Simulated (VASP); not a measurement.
# GaSb (F-43m) in VASP: single point with LDA

Aim: the single point of GaSb with LDA.

All numbers are computed with VASP 6.6.1; they aren't measurements. Logs are shortened: lines on timing, memory, paths and dates and some standing lists are left out, and cuts for length are marked.

## 1. The cell of the first run

It takes space group F-43m (No. 216, cubic). Conventional cell: a = 6.049 Å, b = 6.049 Å, c = 6.049 Å, α = 90.00°, β = 90.00°, γ = 90.00°. Within 3.5 Å of Ga (site symmetry -43m) lie 4 Sb at 2.62 Å. Within 3.5 Å of Sb (site symmetry -43m) lie 4 Ga at 2.62 Å.

## 2. Single point, LDA

INCAR reads:

```
  PREC = Accurate
  ENCUT = 500
  EDIFF = 1E-6
  ISMEAR = 0
  SIGMA = 0.1
  LREAL = F
  LASPH = T
  NELM = 120
  ALGO = Normal
  ISIF = 2
  LWAVE = F
  LCHARG = F
  GGA = CA
  NBANDS = 16
  GGA_COMPAT = F
```

KPOINTS reads:

```
Automatic mesh
0
Gamma
  12 12 12
```

POSCAR reads:

```
GaSb
1.0
    0.0000000000      3.0244648513      3.0244648513
    3.0244648513      0.0000000000      3.0244648513
    3.0244648513      3.0244648513      0.0000000000
Ga Sb
1 1
Direct
    0.0000000000      0.0000000000      0.0000000000
    0.2500000000      0.2500000000      0.2500000000
```

Potentials or basis: VASP PAW LDA potentials, release 64 (Ga_d, Sb).

The run is started by

```bash
$ cat potpaw_LDA.64/Ga_d/POTCAR potpaw_LDA.64/Sb/POTCAR > POTCAR
$ mpirun -np 1 vasp_std > vasp.out
```

OUTCAR:

```text
PREC = Accurate
   ENCUT = 500
   EDIFF = 1E-6
   ISMEAR = 0
   LREAL = F
   LASPH = T
   NELM = 120
   ISIF = 2
   GGA = CA

 ion  position               nearest neighbor table
   1  0.000  0.000  0.000-   2 2.62   2 2.62   2 2.62   2 2.62
   2  0.250  0.250  0.250-   1 2.62   1 2.62   1 2.62   1 2.62

  LATTYP: Found a face centered cubic cell.
 ALAT       =     6.0489297026

  Lattice vectors:

 A1 = (   0.0000000000,   3.0244648513,   3.0244648513)
 A2 = (   3.0244648513,   0.0000000000,   3.0244648513)
 A3 = (   3.0244648513,   3.0244648513,   0.0000000000)

Analysis of symmetry for initial positions (statically):
=====================================================================
 Subroutine PRICEL returns:
 Original cell was already a primitive cell.

 Routine SETGRP: Setting up the symmetry group for a
 face centered cubic supercell.

 Subroutine GETGRP returns: Found 24 space group operations
 (whereof 24 operations were pure point group operations)
 out of a pool of 48 trial point group operations.

The static configuration has the point symmetry T_d .

Analysis of symmetry for dynamics (positions and initial velocities):
=====================================================================
 Subroutine PRICEL returns:
 Original cell was already a primitive cell.

 Routine SETGRP: Setting up the symmetry group for a
 face centered cubic supercell.

 Subroutine GETGRP returns: Found 24 space group operations
 (whereof 24 operations were pure point group operations)
 out of a pool of 48 trial point group operations.

The dynamic configuration has the point symmetry T_d .

 Subroutine INISYM returns: Found 24 space group operations
 (whereof 24 operations are pure point group operations),
 and found     1 'primitive' translations

----------------------------------------------------------------------------------------

                                     Primitive cell

  volume of cell :      55.3319

  direct lattice vectors                    reciprocal lattice vectors
     0.000000000  3.024464851  3.024464851    -0.165318502  0.165318502  0.165318502
     3.024464851  0.000000000  3.024464851     0.165318502 -0.165318502  0.165318502
     3.024464851  3.024464851  0.000000000     0.165318502  0.165318502 -0.165318502

  length of vectors
     4.277239212  4.277239212  4.277239212     0.286340046  0.286340046  0.286340046

  position of ions in fractional coordinates (direct lattice)
     0.000000000  0.000000000  0.000000000
     0.250000000  0.250000000  0.250000000

[... 76 lines left out ...]
   EDIFF  = 0.1E-05   stopping-criterion for ELM
   LREAL  =      F    real-space projection
   EDIFFG = 0.1E-04   stopping-criterion for IOM
   NSW    =      0    number of steps for IOM
   IBRION =     -1    ionic relax: 0-MD 1-quasi-New 2-CG
   NFREE  =      0    steps in history (QN), initial steepest desc. (CG)
   ISIF   =      2    stress and relaxation
   ISYM   =      2    0-nonsym 1-usesym 2-fastsym
   POTIM  = 0.5000    time-step for ionic-motion
   TEBEG  =    0.0;   TEEND  =   0.0 temperature during run
   PSTRESS=    0.0 pullay stress
   NELECT =      18.0000    total number of electrons
   NUPDOWN=      -1.0000    fix difference up-down
   EMIN   =  10.00;   EMAX   =-10.00  energy-range for DOS
   EFERMI =   0.00;   METHOD = LEGACY
   ISMEAR =     0;   SIGMA  =   0.10  broadening in eV -4-tet -1-fermi 0-gaus
   EFERMI_NEDOS =   21; number of points for ismear=-14 and -15
   IALGO  =     38    algorithm
   IMIX   =      4    mixing-type and parameters
     AMIX     =   0.40;   BMIX     =  1.00
     AMIX_MAG =   1.60;   BMIX_MAG =  1.00
  volume/ion in A,a.u.               =      27.67       186.70
  Fermi-wavevector in a.u.,A,eV,Ry     =   1.125919  2.127678 17.248017  1.267693
  Thomas-Fermi vector in A             =   2.262598
   LORBIT       =      0    0 simple, 1 ext, 2 COOP (PROOUT), +10 PAW based schemes
   GGA     = CA    functional components
   LHFCALC =     F    Hartree Fock is set to
   AEXX    =    0.0000 exact exchange contribution
   IVDW    =     0    specifies the selected vdW correction
   LEPSILON=     F    determine dielectric tensor
   LRPA    =     F    only Hartree local field effects (RPA)
 non-spin polarized calculation
 Gauss-broadening in eV      SIGMA  =   0.10
  energy-cutoff  :      500.00
  volume of cell :       55.33
 maximum number of plane-waves:      1424
   NGX = 15   NGY = 15   NGZ = 15

 number of electron      17.9999989 magnetization

 Free energy of the ion-electron system (eV)
  ---------------------------------------------------
  ext. energy  EPLUGINS =         0.00000000
  ---------------------------------------------------
  free energy    TOTEN  =        -8.67377941 eV

  energy without entropy =       -8.67369875  energy(sigma->0) =       -8.67373908

 E-fermi :   5.1249     XC(G=0):  -9.5442

 val. band max:        5.0353907736   @ k =   0.0000   0.0000   0.0000
 cond. band min:       5.1553771263   @ k =   0.0000   0.0000   0.0000
 fundamental gap:      0.1199863527
 Fermi energy:         5.1248725065

 k-point     1 :       0.0000    0.0000    0.0000
  band No.  band energies     occupation
      1     -10.1784      2.00000
      2     -10.1784      2.00000
      3     -10.1784      2.00000
      4     -10.1237      2.00000
      5     -10.1237      2.00000
      6      -6.7226      2.00000
[... 433 lines left out ...]
      3     -10.1629      2.00000
      4     -10.1257      2.00000
      5     -10.1240      2.00000
      6      -4.8125      2.00000
[... 8 lines left out ...]
     15      13.7295      0.00000
     16      14.1594      0.00000

 [... further k-points ...]

------------------------ aborting loop because EDIFF is reached ----------------------------------------

  FORCE on cell =-STRESS in cart. coord.  units (eV):
  Direction    XX          YY          ZZ          XY          YZ          ZX
  --------------------------------------------------------------------------------------
  -------------------------------------------------------------------------------------
  Total        0.0646138      0.0646138      0.0646138      0.0000000      0.0000000     -0.0000000
  in kB        1.8709411      1.8709411      1.8709411      0.0000000      0.0000000     -0.0000000
  external PRESSURE =       1.8709411 kB  Pullay stress =       0.0000000 kB

 VOLUME and BASIS-vectors are now :
 -----------------------------------------------------------------------------
  energy-cutoff  :      500.00
  volume of cell :       55.33
      direct lattice vectors                 reciprocal lattice vectors
     0.000000000  3.024464851  3.024464851    -0.165318502  0.165318502  0.165318502
     3.024464851  0.000000000  3.024464851     0.165318502 -0.165318502  0.165318502
     3.024464851  3.024464851  0.000000000     0.165318502  0.165318502 -0.165318502

 POSITION                                       TOTAL-FORCE (eV/Angst)
 -----------------------------------------------------------------------------------
      0.00000      0.00000      0.00000         0.000000     -0.000000     -0.000000
      1.51223      1.51223      1.51223        -0.000000      0.000000      0.000000
 -----------------------------------------------------------------------------------
    total drift:                                0.000000      0.000000      0.000001

  FREE ENERGIE OF THE ION-ELECTRON SYSTEM (eV)
  ---------------------------------------------------
  free  energy   TOTEN  =        -8.6737794060 eV

  energy  without entropy=       -8.6736987514  energy(sigma->0) =       -8.67373908
```

OSZICAR:

```text
N       E                     dE             d eps       ncg     rms          rms(c)
DAV:   1     0.829241553080E+02    0.82924E+02   -0.84764E+03  2328   0.136E+03
DAV:   2    -0.211833562768E+01   -0.85042E+02   -0.81985E+02  2752   0.300E+02
DAV:   3    -0.867952616255E+01   -0.65612E+01   -0.65471E+01  2752   0.660E+01
DAV:   4    -0.879962896609E+01   -0.12010E+00   -0.12009E+00  2840   0.101E+01
DAV:   5    -0.880247976359E+01   -0.28508E-02   -0.28507E-02  2896   0.139E+00    0.343E+00
DAV:   6    -0.871096198981E+01    0.91518E-01   -0.72424E-02  3432   0.420E+00    0.199E+00
DAV:   7    -0.867395039019E+01    0.37012E-01   -0.51549E-02  2672   0.175E+00    0.294E-01
DAV:   8    -0.867370690759E+01    0.24348E-03   -0.47479E-03  2768   0.799E-01    0.104E-01
DAV:   9    -0.867378587039E+01   -0.78963E-04   -0.34596E-04  2816   0.158E-01    0.421E-02
DAV:  10    -0.867377753055E+01    0.83398E-05   -0.18107E-05  3072   0.366E-02    0.142E-02
DAV:  11    -0.867377943952E+01   -0.19090E-05   -0.43947E-06  2696   0.187E-02    0.570E-03
DAV:  12    -0.867377940603E+01    0.33492E-07   -0.20997E-07  1664   0.337E-03
   1 F= -.86737794E+01 E0= -.86737391E+01  d E =-.806546E-04
```

Wall time 40 s (1 thread of Intel Xeon 8481C, shared host); peak memory 0.2 GiB.

Results:

```
Free energy            : -8.6738 eV
Pressure               : 0.2 GPa
Band gap on the k mesh : 0.12 eV
```

Levels at points of the mesh, in eV from the valence-band top:
```csv
k point,band 6,band 7,band 8,band 9,band 10,band 11,band 12,band 13
"(0.00, 0.00, 0.00)",-11.76,0.00,0.00,0.00,0.12,2.74,2.74,2.74
"(0.50, 0.00, 0.00)",-10.05,-6.58,-1.21,-1.21,0.37,3.71,3.71,6.29
"(0.50, 0.50, 0.00)",-9.17,-7.01,-2.70,-2.70,0.80,1.10,8.80,8.80
```

Caveat: semilocal functionals underestimate gaps, and a narrow one can read as zero; spin-orbit coupling is left out, which moves the levels of the heavy elements. A k mesh can miss the band edges.
